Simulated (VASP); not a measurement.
# MgH2 in VASP: further runs

MgH2 is run at these levels: PBE; tasks: single point, relaxation of cell and atoms.

Everything below comes from runs of VASP 6.6.1. Logs are shortened: lines on timing, memory, paths and dates and some standing lists are left out, and cuts for length are marked.

## 1. The cell of the first run

The typed cell holds 6 atoms: a = 3.014 Å, b = 5.239 Å, c = 5.295 Å, α = 89.60°, β = 90.96°, γ = 90.00°.

## 2. Single point, PBE

INCAR reads:

```
ALGO = Normal
EDIFF = 1E-7
ENCUT = 520
GGA = PE
ISIF = 2
ISMEAR = 0
LASPH = T
LCHARG = T
LELF = T
LREAL = F
LVHAR = T
LWAVE = F
NBANDS = 13
NELM = 80
PREC = Accurate
SIGMA = 0.1
```

KPOINTS reads:

```
k-points
0
Gamma
  4 4 4
```

POSCAR reads:

```
MgH2
1.0
    1.5069484686     -2.6103940165      0.0255472058
   -4.5368830859     -2.6196326703     -0.0184810847
   -0.0376581751      0.0288961984     -5.2951802518
Mg H
2 4
Direct
    0.0000441241      1.0000187479     -0.0000706877
    0.4999799068      0.5000049973      0.0000778817
    0.4948458569      0.8345512589      0.8241659824
    0.9948089830      0.3345449129      0.8241223201
    1.0051682462      0.6654671569      0.1758423822
    0.5051528831      0.1654129262      0.1758621212
```

Potentials or basis: VASP PAW PBE potentials, release 64 (Mg, H).

Run with:

```bash
$ cat potpaw_PBE.64/Mg/POTCAR potpaw_PBE.64/H/POTCAR > POTCAR
$ mpirun -np 1 vasp_std > vasp.out
```

OUTCAR:

```text
EDIFF = 1E-7
   ENCUT = 520
   GGA = PE
   ISIF = 2
   ISMEAR = 0
   LASPH = T
   LREAL = F
   NELM = 80
   PREC = Accurate

 ion  position               nearest neighbor table
   1  0.000  0.000  1.000-   3 1.97   3 1.97   6 1.98   6 1.98   4 1.98   5 1.98   2 3.02   2 3.02
                             2 3.02   2 3.02
   2  0.500  0.500  0.000-   5 1.97   5 1.97   4 1.98   4 1.98   6 1.98   3 1.98   1 3.02   1 3.02
                             1 3.02   1 3.02
   3  0.495  0.835  0.824-   1 1.97   1 1.97   2 1.98
   4  0.995  0.335  0.824-   2 1.98   2 1.98   1 1.98
   5  0.005  0.665  0.176-   2 1.97   2 1.97   1 1.98
   6  0.505  0.165  0.176-   1 1.98   1 1.98   2 1.98

  LATTYP: Found a triclinic cell.
 ALAT       =     6.0491303004
 B/A-ratio  =     0.4982947770
 C/A-ratio  =     0.8660591992
 COS(alpha) =     0.0000603044
 COS(beta)  =     0.0061205827
 COS(gamma) =     0.4836264405

  Lattice vectors:

 A1 = (   1.4692902935,  -2.5814978181,  -5.2696330460)
 A2 = (   1.5069484686,  -2.6103940165,   0.0255472058)
 A3 = (  -4.5368830859,  -2.6196326703,  -0.0184810847)

Analysis of symmetry for initial positions (statically):
=====================================================================
 Subroutine PRICEL returns:
 Original cell was already a primitive cell.

 Routine SETGRP: Setting up the symmetry group for a
 triclinic supercell.

 Subroutine GETGRP returns: Found  1 space group operations
 (whereof  1 operations were pure point group operations)
 out of a pool of  2 trial point group operations.

The static configuration has the point symmetry C_1 .

Analysis of symmetry for dynamics (positions and initial velocities):
=====================================================================
 Subroutine PRICEL returns:
 Original cell was already a primitive cell.

 Routine SETGRP: Setting up the symmetry group for a
 triclinic supercell.

 Subroutine GETGRP returns: Found  1 space group operations
 (whereof  1 operations were pure point group operations)
 out of a pool of  2 trial point group operations.

The dynamic configuration has the point symmetry C_1 .

 Subroutine INISYM returns: Found  1 space group operations
 (whereof  1 operations are pure point group operations),
 and found     1 'primitive' translations

----------------------------------------------------------------------------------------

                                     Primitive cell

  volume of cell :      83.6077

  direct lattice vectors                    reciprocal lattice vectors
     1.506948469 -2.610394016  0.025547206     0.165917185 -0.287328867 -0.002747942
    -4.536883086 -2.619632670 -0.018481085    -0.165316851 -0.095428982  0.000654934
    -0.037658175  0.028896198 -5.295180252     0.001377471 -0.001053188 -0.188866527

  length of vectors
     3.014250034  5.238904944  5.295393000     0.331804070  0.190884208  0.188874487

  position of ions in fractional coordinates (direct lattice)
     0.000044124  0.000018748  0.999929312
     0.499979907  0.500004997  0.000077882
     0.494845857  0.834551259  0.824165982
     0.994808983  0.334544913  0.824122320
     0.005168246  0.665467157  0.175842382
     0.505152883  0.165412926  0.175862121

  ion indices of the primitive-cell ions
   primitive index   ion index
                 1           1
                 2           2
                 3           3
                 4           4
                 5           5
                 6           6

----------------------------------------------------------------------------------------

 KPOINTS: k-points

Automatic generation of k-mesh.
 Grid dimensions read from file:
 generate k-points for:    4    4    4

 Generating k-lattice:

  Cartesian coordinates                     Fractional coordinates (reciprocal lattice)
     0.041479296 -0.071832217 -0.000686986     0.250000000 -0.000000000 -0.000000000
    -0.041329213 -0.023857246  0.000163734    -0.000000000  0.250000000  0.000000000
     0.000344368 -0.000263297 -0.047216632     0.000000000 -0.000000000  0.250000000

  Length of vectors
     0.082951018  0.047721052  0.047218622

  Shift w.r.t. Gamma in fractional coordinates (k-lattice)
     0.000000000  0.000000000  0.000000000

 Subroutine IBZKPT returns following result:
 ===========================================

 Found     36 irreducible k-points:

 Following reciprocal coordinates:
            Coordinates               Weight
  0.000000  0.000000  0.000000      1.000000
  0.250000  0.000000  0.000000      2.000000
  0.500000  0.000000  0.000000      1.000000
  0.000000  0.250000 -0.000000      2.000000
  0.250000  0.250000  0.000000      2.000000
  0.500000  0.250000  0.000000      2.000000
[... 16 lines left out ...]
 -0.000000 -0.250000  0.250000      2.000000
  0.250000 -0.250000  0.250000      2.000000
 [... further k-points ...]
   k-points           NKPTS =     36   k-points in BZ     NKDIM =     36   number of bands    NBANDS=     13
   number of dos      NEDOS =    301   number of ions     NIONS =      6
   total plane-waves  NPLWV =  38400
   dimension x,y,z NGX =    24 NGY =   40 NGZ =   40
   dimension x,y,z NGXF=    48 NGYF=   80 NGZF=   80
   ions per type =               2   4
   NGX,Y,Z   is equivalent  to a cutoff of  13.24, 12.69, 12.56 a.u.
   NGXF,Y,Z  is equivalent  to a cutoff of  26.47, 25.39, 25.12 a.u.
 SYSTEM =  unknown system
   PREC   = accura    normal or accurate (medium, high low for compatibility)
   ISTART =      0    job   : 0-new  1-cont  2-samecut
   ICHARG =      2    charge: 1-file 2-atom 10-const
   ISPIN  =      1    spin polarized calculation?
   LNONCOLLINEAR =      F non collinear calculations
   LSORBIT =      F    spin-orbit coupling
   LASPH  =      T    aspherical Exc in radial PAW
   ENCUT  =  520.0 eV  38.22 Ry    6.18 a.u.   5.60  9.74  9.85*2*pi/ulx,y,z
   NELM   =     80;   NELMIN=  2; NELMDL= -5     # of ELM steps
   EDIFF  = 0.1E-06   stopping-criterion for ELM
   LREAL  =      F    real-space projection
   EDIFFG = 0.1E-05   stopping-criterion for IOM
   NSW    =      0    number of steps for IOM
   IBRION =     -1    ionic relax: 0-MD 1-quasi-New 2-CG
   NFREE  =      0    steps in history (QN), initial steepest desc. (CG)
   ISIF   =      2    stress and relaxation
   ISYM   =      2    0-nonsym 1-usesym 2-fastsym
   POTIM  = 0.5000    time-step for ionic-motion
   TEBEG  =    0.0;   TEEND  =   0.0 temperature during run
   PSTRESS=    0.0 pullay stress
   NELECT =       8.0000    total number of electrons
   NUPDOWN=      -1.0000    fix difference up-down
   EMIN   =  10.00;   EMAX   =-10.00  energy-range for DOS
   EFERMI =   0.00;   METHOD = LEGACY
   ISMEAR =     0;   SIGMA  =   0.10  broadening in eV -4-tet -1-fermi 0-gaus
   EFERMI_NEDOS =   21; number of points for ismear=-14 and -15
   IALGO  =     38    algorithm
   IMIX   =      4    mixing-type and parameters
     AMIX     =   0.40;   BMIX     =  1.00
     AMIX_MAG =   1.60;   BMIX_MAG =  1.00
  volume/ion in A,a.u.               =      13.93        94.04
  Fermi-wavevector in a.u.,A,eV,Ry     =   0.748783  1.414995  7.628461  0.560676
  Thomas-Fermi vector in A             =   1.845151
   LORBIT       =      0    0 simple, 1 ext, 2 COOP (PROOUT), +10 PAW based schemes
   GGA     = PE    functional components
   LHFCALC =     F    Hartree Fock is set to
   AEXX    =    0.0000 exact exchange contribution
   IVDW    =     0    specifies the selected vdW correction
   LEPSILON=     F    determine dielectric tensor
   LRPA    =     F    only Hartree local field effects (RPA)
 non-spin polarized calculation
 Gauss-broadening in eV      SIGMA  =   0.10
  energy-cutoff  :      520.00
  volume of cell :       83.61
 maximum number of plane-waves:      2286
 NGX is ok and might be reduce to    24

 number of electron       7.9999999 magnetization

 Free energy of the ion-electron system (eV)
  ---------------------------------------------------
  ext. energy  EPLUGINS =         0.00000000
  ---------------------------------------------------
  free energy    TOTEN  =       -17.31233282 eV

  energy without entropy =      -17.31233282  energy(sigma->0) =      -17.31233282

 E-fermi :  -1.9998     XC(G=0):  -6.8999

 val. band max:       -2.4641691230   @ k =   0.2500   0.5000  -0.0000
 cond. band min:       2.2152634802   @ k =   0.0000   0.0000   0.5000
 fundamental gap:      4.6794326032
 Fermi energy:        -1.9997803226

 k-point     1 :       0.0000    0.0000    0.0000
  band No.  band energies     occupation
      1      -8.0299      2.00000
      2      -4.3968      2.00000
      3      -3.4427      2.00000
      4      -3.0229      2.00000
      5       2.5338      0.00000
      6       2.8167      0.00000
      7       4.4291      0.00000
      8       7.8008      0.00000
      9       8.0378      0.00000
     10       9.4898      0.00000
     11       9.9674      0.00000
     12      11.2306      0.00000
     13      11.8971      0.00000

 k-point     2 :       0.2500    0.0000    0.0000
  band No.  band energies     occupation
      1      -7.1227      2.00000
      2      -3.7274      2.00000
      3      -2.9698      2.00000
      4      -2.8884      2.00000
      5       2.9735      0.00000
      6       3.7936      0.00000
      7       4.7921      0.00000
      8       5.0223      0.00000
      9       5.9228      0.00000
     10       7.6858      0.00000
     11       8.1276      0.00000
     12       9.1150      0.00000
     13       9.8219      0.00000
[... 321 lines left out ...]
 k-point    23 :      -0.0000   -0.2500    0.2500
  band No.  band energies     occupation
      1      -7.6511      2.00000
      2      -5.4390      2.00000
      3      -3.5707      2.00000
      4      -2.6136      2.00000
      5       2.4591      0.00000
      6       4.1197      0.00000
      7       5.3349      0.00000
      8       7.4618      0.00000
      9       7.7157      0.00000
     10       9.6002      0.00000
     11       9.8242      0.00000
     12      10.0634      0.00000
     13      11.6651      0.00000

 k-point    24 :       0.2500   -0.2500    0.2500
  band No.  band energies     occupation
      1      -6.7589      2.00000
      2      -4.7067      2.00000
      3      -3.0174      2.00000
      4      -2.5305      2.00000
      5       3.2929      0.00000
      6       3.9332      0.00000
      7       4.0265      0.00000
      8       6.2654      0.00000
      9       6.3000      0.00000
     10       7.7995      0.00000
     11       8.0996      0.00000
     12       8.6703      0.00000
     13      10.5104      0.00000

 [... further k-points ...]

------------------------ aborting loop because EDIFF is reached ----------------------------------------

  FORCE on cell =-STRESS in cart. coord.  units (eV):
  Direction    XX          YY          ZZ          XY          YZ          ZX
  --------------------------------------------------------------------------------------
  -------------------------------------------------------------------------------------
  Total       -0.1289777     -0.1295176     -0.0425866      0.0019237      0.0003829     -0.0014695
  in kB       -2.4716033     -2.4819494     -0.8160889      0.0368633      0.0073374     -0.0281597
  external PRESSURE =      -1.9232139 kB  Pullay stress =       0.0000000 kB

 VOLUME and BASIS-vectors are now :
 -----------------------------------------------------------------------------
  energy-cutoff  :      520.00
  volume of cell :       83.61
      direct lattice vectors                 reciprocal lattice vectors
     1.506948469 -2.610394016  0.025547206     0.165917185 -0.287328867 -0.002747942
    -4.536883086 -2.619632670 -0.018481085    -0.165316851 -0.095428982  0.000654934
    -0.037658175  0.028896198 -5.295180252     0.001377471 -0.001053188 -0.188866527

 POSITION                                       TOTAL-FORCE (eV/Angst)
 -----------------------------------------------------------------------------------
     -0.03767      0.02873     -5.29481        -0.000129      0.000868     -0.000713
     -1.51502     -2.61497      0.00312         0.000617     -0.000009      0.001052
     -3.07159     -3.45415     -4.36689         0.000055     -0.000234     -0.002047
     -0.04970     -3.44941     -4.34464        -0.000916     -0.000764     -0.003272
     -3.01798     -1.75169     -0.94328         0.000358      0.000406      0.002171
      0.00416     -1.74689     -0.92137         0.000015     -0.000266      0.002809
 -----------------------------------------------------------------------------------
    total drift:                               -0.000000     -0.000000      0.000000

  FREE ENERGIE OF THE ION-ELECTRON SYSTEM (eV)
  ---------------------------------------------------
  free  energy   TOTEN  =       -17.3123328228 eV

  energy  without entropy=      -17.3123328228  energy(sigma->0) =      -17.31233282
```

Run time: 53 s. Hardware: 1 thread of AMD EPYC (Zen 3), shared host; peak memory 0.17 GiB.

What came out:

- Free energy: -17.3123 eV
- Pressure: -0.2 GPa
- Largest force: 0.003 eV/Å
- Band gap on the k mesh: 4.68 eV

Forces on the atoms (eV/Å):
```
Mg   0.000  0.001 -0.001
Mg   0.001  0.000  0.001
H    0.000  0.000 -0.002
H   -0.001 -0.001 -0.003
H    0.000  0.000  0.002
H    0.000  0.000  0.003
```

Stress tensor (GPa, compression positive):
```
-0.25  0.00  0.00
 0.00 -0.25  0.00
 0.00  0.00 -0.08
```

Caveat: the k points lie up to 0.52 Å⁻¹ apart. A k mesh can miss the band edges.

(Continued in part 2 of 2.)
